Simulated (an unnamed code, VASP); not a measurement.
# CaO: VASP beside the unnamed code

The input INCAR:

```
  ALGO = Normal
  EDIFF = 1E-7
  ENCUT = 520
  GGA = PE
  ISIF = 2
  ISMEAR = 0
  LASPH = T
  LCHARG = F
  LREAL = F
  LWAVE = F
  NBANDS = 15
  NELM = 80
  PREC = Accurate
  SIGMA = 0.05
```

File KPOINTS:

```
k-points
0
Gamma
  12 12 12
```

POSCAR

```
CaO
1.0
    0.0472495310      2.3939743877      2.4539376659
    2.4526905319      0.0189178291      2.4822693678
    2.4434189509      2.4130345086      0.0281894100
Ca O
1 1
Direct
    0.4664229089      0.5391609658      0.4607286313
    0.0335770911     -0.0391609658      0.0392713687
```

Input for the unnamed code:

```yaml
crystal:
  lattice:
    - [0.047249531, 2.3939743877, 2.4539376659]
    - [2.4526905319, 0.0189178291, 2.4822693678]
    - [2.4434189509, 2.4130345086, 0.02818941]
  atoms:
    - { symbol: Ca, position: [0.4664229089, 0.5391609658, 0.4607286313] }
    - { symbol: O, position: [0.0335770911, -0.0391609658, 0.0392713687] }
basis:
  ecutwfc: 420
  ecutrho_ratio: 4
kpoints:
  mp_grid: { grid: [12, 12, 12] }
hamiltonian:
  xc: pbe
scf:
  occupations: { method: gaussian, width: 0.05 }
output:
  forces: true
  stress: true
  eigenvalues: true
```

Change from the starting cell: all atoms moved at random (sigma 0.1 Å), cell strained at random (1 %).

Alike in both runs: task single point; functional PBE; k mesh 12 × 12 × 12; occupations gaussian, width 0.05 eV; no spin polarisation.

|  | VASP | unnamed code |
| --- | --- | --- |
| version | VASP 6.6.1 | unnamed code |
| potentials or method | VASP PAW PBE potentials, release 64 (Ca_sv, O) | scalar-relativistic, plane waves, PAW |
| plane-wave cutoff (eV) | 520 | 420 |
| valence electrons in the cell | 16 | 16 |

```tsv
	VASP	unnamed code	unnamed code less VASP
gap on the k mesh at the Fermi level (eV)	3.85	3.87	+0.020
least direct gap on the mesh (eV)	4.09	4.11	+0.017
pressure (GPa)	5.9	5.3	-0.68
traceless stress, the component that is largest in VASP (GPa)	15.15	14.58	-0.565
rms of the force components (eV/Å)	1.227	1.179	-0.0476
```

Atom by atom the forces differ by 0.048 eV/Å (rms over components). With one functional, cell and mesh, what is left measures potentials, basis and numerics.

Time and hardware:

|  | VASP | unnamed code |
| --- | --- | --- |
| wall time | not given | 13 s |
| run on | 1 core | 2 threads |
| processor | Intel Xeon Platinum 8559C (Emerald Rapids) | Arm Neoverse V1 |
| launch command | `mpirun -np 1 vasp_std > vasp.out` | `dft run input.yaml --threads 2 --pin off --max-ram 2662MiB --backend cpu --events-out ev --progress --plain --runs-dir out` |

Each time is that of a single run on a host shared with other jobs, which can slow it. A run may also have computed things that aren't shown. The unnamed code was a development build.
